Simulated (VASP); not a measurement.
# AlAu (R3m) in VASP: single point with r2SCAN

Aim: the single point of AlAu with r2SCAN.

All numbers are computed with VASP 6.6.1; they aren't measurements. Logs are shortened: lines on timing, memory, paths and dates and some standing lists are left out, and cuts for length are marked.

### 1 The cell of the first run

The structure is trigonal, space group R3m (No. 160). The conventional cell has a = 4.559 Å, b = 4.559 Å, c = 5.584 Å, α = 90.00°, β = 90.00°, γ = 120.00°. Within 2.4 Å of Al (site symmetry 3m) lie 1 Au at 1.79 Å. Au (site symmetry 3m) has 1 Al at 1.79 Å within 2.4 Å.

### 2 Single point, r2SCAN (shortest bond scaled by 0.64, source dft)

POSCAR

```
AlAu
1.0
    3.2239420000      0.0000000000      0.0000000000
    0.0000000000      3.2239420000      0.0000000000
    0.0000000000      0.0000000000      3.2239420000
Al Au
1 1
Direct
   -0.0900000000     -0.0900000000     -0.0900000000
    0.5900000000      0.5900000000      0.5900000000
```

INCAR.step1

```
  PREC = Accurate
  ENCUT = 520
  ISMEAR = -1
  SIGMA = 0.05
  LREAL = F
  LASPH = T
  NELM = 100
  NBANDS = 14
  GGA = PE
  ALGO = Normal
  EDIFF = 1E-4
  LWAVE = T
  LCHARG = F
```

INCAR.step2

```
  PREC = Accurate
  ENCUT = 520
  EDIFF = 1E-6
  ISMEAR = -1
  SIGMA = 0.05
  LREAL = F
  LASPH = T
  NELM = 100
  ALGO = Normal
  ISIF = 2
  LWAVE = F
  LCHARG = F
  METAGGA = R2SCAN
  LMIXTAU = T
  NBANDS = 14
  ISTART = 1
```

KPOINTS

```
Automatic mesh
0
Gamma
  9 9 9
```

Potentials or basis: VASP PAW PBE potentials, release 64 (Al, Au).

On the command line:

```sh
$ cat potpaw_PBE.64/Al/POTCAR potpaw_PBE.64/Au/POTCAR > POTCAR
$ cp INCAR.step1 INCAR
$ mpirun -np 1 vasp_std > vasp.out
$ cp INCAR.step2 INCAR
$ mpirun -np 1 vasp_std > vasp.out
```

OUTCAR:

```text
PREC = Accurate
   ENCUT = 520
   EDIFF = 1E-6
   ISMEAR = -1
   LREAL = F
   LASPH = T
   NELM = 100
   ISIF = 2
   METAGGA = R2SCAN
   ISTART = 1

 ion  position               nearest neighbor table
   1  0.910  0.910  0.910-   2 1.79   2 2.63   2 2.63   2 2.63   2 3.27   2 3.27   2 3.27
   2  0.590  0.590  0.590-   1 1.79   1 2.63   1 2.63   1 2.63   1 3.27   1 3.27   1 3.27

  LATTYP: Found a simple cubic cell.
 ALAT       =     3.2239420000

  Lattice vectors:

 A1 = (   3.2239420000,   0.0000000000,   0.0000000000)
 A2 = (   0.0000000000,   3.2239420000,   0.0000000000)
 A3 = (   0.0000000000,   0.0000000000,   3.2239420000)

Analysis of symmetry for initial positions (statically):
=====================================================================
 Subroutine PRICEL returns:
 Original cell was already a primitive cell.

 Routine SETGRP: Setting up the symmetry group for a
 simple cubic supercell.

 Subroutine GETGRP returns: Found  6 space group operations
 (whereof  6 operations were pure point group operations)
 out of a pool of 48 trial point group operations.

The static configuration has the point symmetry C_3v.

Analysis of symmetry for dynamics (positions and initial velocities):
=====================================================================
 Subroutine PRICEL returns:
 Original cell was already a primitive cell.

 Routine SETGRP: Setting up the symmetry group for a
 simple cubic supercell.

 Subroutine GETGRP returns: Found  6 space group operations
 (whereof  6 operations were pure point group operations)
 out of a pool of 48 trial point group operations.

The dynamic configuration has the point symmetry C_3v.

 Subroutine INISYM returns: Found  6 space group operations
 (whereof  6 operations are pure point group operations),
 and found     1 'primitive' translations

----------------------------------------------------------------------------------------

                                     Primitive cell

  volume of cell :      33.5090

  direct lattice vectors                    reciprocal lattice vectors
     3.223942000  0.000000000  0.000000000     0.310179277  0.000000000  0.000000000
     0.000000000  3.223942000  0.000000000     0.000000000  0.310179277  0.000000000
     0.000000000  0.000000000  3.223942000     0.000000000  0.000000000  0.310179277

  length of vectors
     3.223942000  3.223942000  3.223942000     0.310179277  0.310179277  0.310179277

  position of ions in fractional coordinates (direct lattice)
     0.910000000  0.910000000  0.910000000
     0.590000000  0.590000000  0.590000000

  ion indices of the primitive-cell ions
   primitive index   ion index
                 1           1
                 2           2

----------------------------------------------------------------------------------------

 KPOINTS: Automatic mesh

Automatic generation of k-mesh.
 Grid dimensions read from file:
 generate k-points for:    9    9    9

 Generating k-lattice:

  Cartesian coordinates                     Fractional coordinates (reciprocal lattice)
     0.034464364  0.000000000  0.000000000     0.111111111  0.000000000  0.000000000
     0.000000000  0.034464364  0.000000000     0.000000000  0.111111111  0.000000000
     0.000000000  0.000000000  0.034464364     0.000000000  0.000000000  0.111111111

  Length of vectors
     0.034464364  0.034464364  0.034464364

  Shift w.r.t. Gamma in fractional coordinates (k-lattice)
     0.000000000  0.000000000  0.000000000

 Subroutine IBZKPT returns following result:
 ===========================================

 Found     85 irreducible k-points:

 Following reciprocal coordinates:
            Coordinates               Weight
  0.000000  0.000000  0.000000      1.000000
  0.111111  0.000000  0.000000      6.000000
  0.222222  0.000000  0.000000      6.000000
  0.333333  0.000000  0.000000      6.000000
  0.444444  0.000000  0.000000      6.000000
  0.111111  0.111111  0.000000      6.000000
[... 16 lines left out ...]
 -0.333333  0.444444  0.000000     12.000000
  0.444444  0.444444  0.000000      6.000000
 [... further k-points ...]
   k-points           NKPTS =     85   k-points in BZ     NKDIM =     85   number of bands    NBANDS=     14
   number of dos      NEDOS =    301   number of ions     NIONS =      2
   total plane-waves  NPLWV =  13824
   dimension x,y,z NGX =    24 NGY =   24 NGZ =   24
   dimension x,y,z NGXF=    48 NGYF=   48 NGZF=   48
   ions per type =               1   1
   NGX,Y,Z   is equivalent  to a cutoff of  12.38, 12.38, 12.38 a.u.
   NGXF,Y,Z  is equivalent  to a cutoff of  24.75, 24.75, 24.75 a.u.
 SYSTEM =  unknown system
   PREC   = accura    normal or accurate (medium, high low for compatibility)
   ISTART =      1    job   : 0-new  1-cont  2-samecut
   ICHARG =      0    charge: 1-file 2-atom 10-const
   ISPIN  =      1    spin polarized calculation?
   LNONCOLLINEAR =      F non collinear calculations
   LSORBIT =      F    spin-orbit coupling
   LASPH  =      T    aspherical Exc in radial PAW
   ENCUT  =  520.0 eV  38.22 Ry    6.18 a.u.   5.99  5.99  5.99*2*pi/ulx,y,z
   NELM   =    100;   NELMIN=  2; NELMDL=  0     # of ELM steps
   EDIFF  = 0.1E-05   stopping-criterion for ELM
   LREAL  =      F    real-space projection
   EDIFFG = 0.1E-04   stopping-criterion for IOM
   NSW    =      0    number of steps for IOM
   IBRION =     -1    ionic relax: 0-MD 1-quasi-New 2-CG
   NFREE  =      0    steps in history (QN), initial steepest desc. (CG)
   ISIF   =      2    stress and relaxation
   ISYM   =      2    0-nonsym 1-usesym 2-fastsym
   POTIM  = 0.5000    time-step for ionic-motion
   TEBEG  =    0.0;   TEEND  =   0.0 temperature during run
   PSTRESS=    0.0 pullay stress
   NELECT =      14.0000    total number of electrons
   NUPDOWN=      -1.0000    fix difference up-down
   EMIN   =  10.00;   EMAX   =-10.00  energy-range for DOS
   EFERMI =   0.00;   METHOD = LEGACY
   ISMEAR =    -1;   SIGMA  =   0.05  broadening in eV -4-tet -1-fermi 0-gaus
   EFERMI_NEDOS =   21; number of points for ismear=-14 and -15
   IALGO  =     38    algorithm
   IMIX   =      4    mixing-type and parameters
     AMIX     =   0.40;   BMIX     =  1.00
     AMIX_MAG =   1.60;   BMIX_MAG =  1.00
  volume/ion in A,a.u.               =      16.75       113.06
  Fermi-wavevector in a.u.,A,eV,Ry     =   1.223856  2.312752 20.379123  1.497823
  Thomas-Fermi vector in A             =   2.358952
   LORBIT       =      0    0 simple, 1 ext, 2 COOP (PROOUT), +10 PAW based schemes
   METAGGA = R2SCAN    functional components
   LHFCALC =     F    Hartree Fock is set to
   AEXX    =    0.0000 exact exchange contribution
   IVDW    =     0    specifies the selected vdW correction
   LEPSILON=     F    determine dielectric tensor
   LRPA    =     F    only Hartree local field effects (RPA)
 non-spin polarized calculation
  energy-cutoff  :      520.00
  volume of cell :       33.51
 maximum number of plane-waves:       925
   NGX = 11   NGY = 11   NGZ = 11

 number of electron      14.0000000 magnetization

 Free energy of the ion-electron system (eV)
  ---------------------------------------------------
  ext. energy  EPLUGINS =         0.00000000
  ---------------------------------------------------
  free energy    TOTEN  =       -53.24864813 eV

  energy without entropy =      -53.24307448  energy(sigma->0) =      -53.24586130

 E-fermi :   9.5416     XC(G=0): -12.0855

 val. band max:        9.5196126844   @ k =   0.2222   0.1111   0.0000
 cond. band min:       9.5566236173   @ k =  -0.2222   0.2222   0.1111
 fundamental gap:      0.0370109329
 Fermi energy:         9.5415765077

 k-point     1 :       0.0000    0.0000    0.0000
  band No.  band energies     occupation
      1      -2.3924      2.00000
      2       1.0275      2.00000
      3       1.0275      2.00000
      4       2.3812      2.00000
      5       3.6634      2.00000
      6       3.6634      2.00000
      7      13.2074      0.00000
      8      13.2074      0.00000
      9      14.3556      0.00000
     10      16.1164      0.00000
     11      17.5141      0.00000
     12      17.5141      0.00000
     13      24.6722      0.00000
     14      24.6722      0.00000

 k-point     2 :       0.1111    0.0000    0.0000
  band No.  band energies     occupation
      1      -2.1893      2.00000
      2       1.0539      2.00000
      3       1.1284      2.00000
      4       2.3400      2.00000
      5       3.5554      2.00000
      6       3.6460      2.00000
      7      11.5622      0.00000
      8      13.5180      0.00000
      9      14.8872      0.00000
     10      16.2161      0.00000
     11      17.3186      0.00000
     12      19.0164      0.00000
     13      24.2450      0.00000
     14      24.6541      0.00000

 k-point     3 :       0.2222    0.0000    0.0000
  band No.  band energies     occupation
      1      -1.6200      2.00000
      2       1.1207      2.00000
      3       1.3896      2.00000
      4       2.2533      2.00000
      5       3.3015      2.00000
      6       3.6225      2.00000
      7       9.1838      1.99844
      8      14.3555      0.00000
      9      15.5212      0.00000
     10      16.5799      0.00000
     11      16.8401      0.00000
     12      21.5354      0.00000
     13      23.3888      0.00000
     14      23.4248      0.00000
[... 324 lines left out ...]
 k-point    23 :      -0.3333    0.4444    0.0000
  band No.  band energies     occupation
      1       0.5601      2.00000
      2       0.9992      2.00000
      3       2.3092      2.00000
      4       2.5679      2.00000
      5       3.3495      2.00000
      6       4.5659      2.00000
      7       6.4136      2.00000
      8       9.7226      0.05218
      9      12.4701      0.00000
     10      17.4791      0.00000
     11      20.1122      0.00000
     12      20.6864      0.00000
     13      21.4607      0.00000
     14      23.5971      0.00000

 k-point    24 :       0.4444    0.4444    0.0000
  band No.  band energies     occupation
      1       0.5012      2.00000
      2       1.0870      2.00000
      3       2.4078      2.00000
      4       2.6319      2.00000
      5       3.9763      2.00000
      6       5.2181      2.00000
      7       6.4780      2.00000
      8       8.5198      2.00000
      9      10.8643      0.00000
     10      18.1335      0.00000
     11      19.6329      0.00000
     12      20.8885      0.00000
     13      22.3340      0.00000
     14      23.0823      0.00000

 [... further k-points ...]

------------------------ aborting loop because EDIFF is reached ----------------------------------------

  FORCE on cell =-STRESS in cart. coord.  units (eV):
  Direction    XX          YY          ZZ          XY          YZ          ZX
  --------------------------------------------------------------------------------------
  -------------------------------------------------------------------------------------
  Total       12.5685138     12.5685138     12.5685138     11.9404862     11.9404862     11.9404862
  in kB      600.9424022    600.9424022    600.9424022    570.9143167    570.9143167    570.9143167
  external PRESSURE =     600.9424022 kB  Pullay stress =       0.0000000 kB

 VOLUME and BASIS-vectors are now :
 -----------------------------------------------------------------------------
  energy-cutoff  :      520.00
  volume of cell :       33.51
      direct lattice vectors                 reciprocal lattice vectors
     3.223942000  0.000000000  0.000000000     0.310179277  0.000000000  0.000000000
     0.000000000  3.223942000  0.000000000     0.000000000  0.310179277  0.000000000
     0.000000000  0.000000000  3.223942000     0.000000000  0.000000000  0.310179277

 POSITION                                       TOTAL-FORCE (eV/Angst)
 -----------------------------------------------------------------------------------
      2.93379      2.93379      2.93379        11.210376     11.210376     11.210376
      1.90213      1.90213      1.90213       -11.210376    -11.210376    -11.210376
 -----------------------------------------------------------------------------------
    total drift:                               -0.000172     -0.000172     -0.000172

  FREE ENERGIE OF THE ION-ELECTRON SYSTEM (eV)
  ---------------------------------------------------
  free  energy   TOTEN  =       -53.2486481263 eV

  energy  without entropy=      -53.2430744828  energy(sigma->0) =      -53.24586130
```

It took 36 s on 1 thread of Intel Xeon 6975P-C (Granite Rapids), shared host; peak memory 0.17 GiB.

Results:

| Item | Value |
| --- | --- |
| Free energy | -53.2486 eV |
| Pressure | 60.1 GPa |
| Largest force | 19.417 eV/Å |
| Band gap on the k mesh | zero (band 7 reaches 13.21 eV, above the bottom of band 8 at 7.95 eV) |

Forces on the atoms (eV/Å):
```
Al   11.210  11.210  11.210
Au  -11.210 -11.210 -11.210
```

Stress tensor (GPa, compression positive):
```
60.09 57.09 57.09
57.09 60.09 57.09
57.09 57.09 60.09
```

Caveat: the cell differs from its parent crystal (shortest bond scaled by 0.64, source dft); the PAW data sets were made with another functional, which shifts forces and pressure a little; spin-orbit coupling is left out, which moves the levels of the heavy elements.
